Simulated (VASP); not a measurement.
# AlAs: single point with PBE+D3(BJ)

System: AlAs, a slab with vacuum.

```
Al As
1.0
     4.03816    0.00000    0.00000
    -2.01908    3.49715    0.00000
     0.00000    0.00000   18.41728
Al As
2 2
Cartesian
  0.0000 2.3314 4.9586
  -2.0191 3.4972 8.6873
  2.0191 1.1657 4.5000
  0.0000 2.3314 8.2286
```

```
Program                : VASP 6.6.1
Task                   : single point
Functional             : PBE
Dispersion             : D3(BJ)
Potentials or basis    : VASP PAW PBE potentials, release 64 (Al, As)
Cutoff                 : 400 eV
k mesh                 : 9 × 9 × 1
Occupations            : gaussian, width 0.05 eV
Spin                   : no spin polarisation
Dipole correction      : yes
Further INCAR settings : ALGO = Normal; EDIFF = 1e-06; NBANDS = 16; NELMDL = -8
```

```json
{
 "Largest force": "0.416 eV/Å",
 "Band gap on the k mesh": "0.82 eV (least direct gap 0.94 eV)",
 "Dispersion energy per atom": "-0.194 eV"
}
```

Forces in eV/Å, atoms in the order of the input:
```
Al   0.000  0.000  0.416
Al   0.000  0.000 -0.014
As   0.000  0.000 -0.086
As   0.000  0.000 -0.316
```

Levels at points of the mesh, in eV from the valence-band top:
| k point | band 5 | band 6 | band 7 | band 8 | band 9 | band 10 | band 11 | band 12 |
| --- | --- | --- | --- | --- | --- | --- | --- | --- |
| (0.00, 0.00, 0.00) | -1.72 | -1.57 | -0.46 | -0.46 | 0.82 | 1.84 | 2.76 | 3.62 |

Wall time 29 s on 1 thread of Intel(R) Xeon(R) 6975P-C (Granite Rapids), on a shared host, peak memory 0.29 GiB.
